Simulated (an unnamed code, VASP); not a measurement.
Two plane-wave programs on TiCo2

```
CELL_PARAMETERS angstrom
0.00000 3.40737 3.01421
3.40737 0.00000 3.01421
3.40737 3.40737 0.00000
ATOMIC_POSITIONS crystal
Ti 0.50000 0.50000 0.50000
Ti 0.75000 0.75000 0.75000
Co 0.12500 0.12500 0.12500
Co 0.62500 0.12500 0.12500
Co 0.12500 0.12500 0.62500
Co 0.12500 0.62500 0.12500
```

Change from the starting cell: strain +0.040 along x and y, -0.080 along z, atoms carried along.

Alike in both runs: task single point; functional PBEsol; k mesh 12 × 12 × 12; occupations gaussian, width 0.15 eV; no spin polarisation.

|  | VASP | unnamed code |
| --- | --- | --- |
| version | VASP 6.6.1 | unnamed code |
| potentials or method | VASP PAW PBE potentials, release 64 (Ti_sv, Co) | scalar-relativistic, plane waves, PAW |
| plane-wave cutoff (eV) | 520 | 420 |
| valence electrons in the cell | 60 | 92 |

```tsv
	VASP	unnamed code	unnamed code less VASP
gap on the k mesh at the Fermi level (eV)	none	none	-
pressure (GPa)	2.1	2.9	+0.75
traceless stress, the component that is largest in VASP (GPa)	12.69	13.18	+0.489
```

VASP's potentials were made for PBE, not for PBEsol. A gap of «none» marks a metal or a gap that the smearing closes. The functional is the same, so the differences come from potentials, cutoffs and numerics. VASP's potentials hold 60 valence electrons a cell and the unnamed code's 92, so a difference there can come from the potentials and not from the codes.

How long it took:

|  | VASP | unnamed code |
| --- | --- | --- |
| wall time | not given | 20 s |
| run on | 1 core | 2 threads |
| processor | Intel Xeon 6975P-C (Granite Rapids) | Arm Neoverse V1 |
| launch command | `mpirun -np 1 vasp_std > vasp.out` | `dft run input.yaml --threads 2 --pin off --max-ram 5120MiB --backend cpu --events-out ev --progress --plain --runs-dir out` |

Each run was timed once on a host shared with other jobs, which can slow it. A run may also have computed things that aren't shown. The unnamed code was a development build.
